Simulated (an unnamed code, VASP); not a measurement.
# CaO: VASP beside the unnamed code

```xyz
2
Lattice="2.8637 0.0000 0.0000 0.0000 2.8637 0.0000 0.0000 0.0000 2.8637" Properties=species:S:1:pos:R:3 pbc="T T T"
Ca    0.0000    0.0000    0.0000
O     1.4318    1.4318    1.4318
```

Alike in both runs: task single point; functional r2SCAN; k mesh 8 × 8 × 8; occupations gaussian, width 0.05 eV; no spin polarisation.

```csv
,VASP,unnamed code
version,VASP 6.6.1,unnamed code
potentials or method,"VASP PAW PBE potentials, release 64 (Ca_sv, O_h)","scalar-relativistic, plane waves, PAW"
plane-wave cutoff (eV),1480,500
valence electrons in the cell,16,16
```

|  | VASP | unnamed code | unnamed code less VASP |
| --- | --- | --- | --- |
| gap on the k mesh at the Fermi level (eV) | 3.27 | 3.26 | -0.005 |
| least direct gap on the mesh (eV) | 3.56 | 3.56 | -0.001 |
| pressure (GPa) | 6.7 | 5.4 | -1.27 |

VASP's potentials were made for PBE, not for r2SCAN.

Cost of the runs:

|  | VASP | unnamed code |
| --- | --- | --- |
| wall time | not given | 1.2 s |
| run on | 1 core | 2 threads |
| processor | Intel Xeon Platinum 8488C (Sapphire Rapids) | Arm Neoverse V1 |
| launch command | `mpirun -np 1 vasp_std > vasp.out` | `dft run input.yaml --threads 2 --pin off --max-ram 2662MiB --backend cpu --events-out ev --progress --plain --runs-dir out` |

Each run was timed once on a shared host, so it is rough. A time includes anything else that the run computed. The unnamed code was a development build.
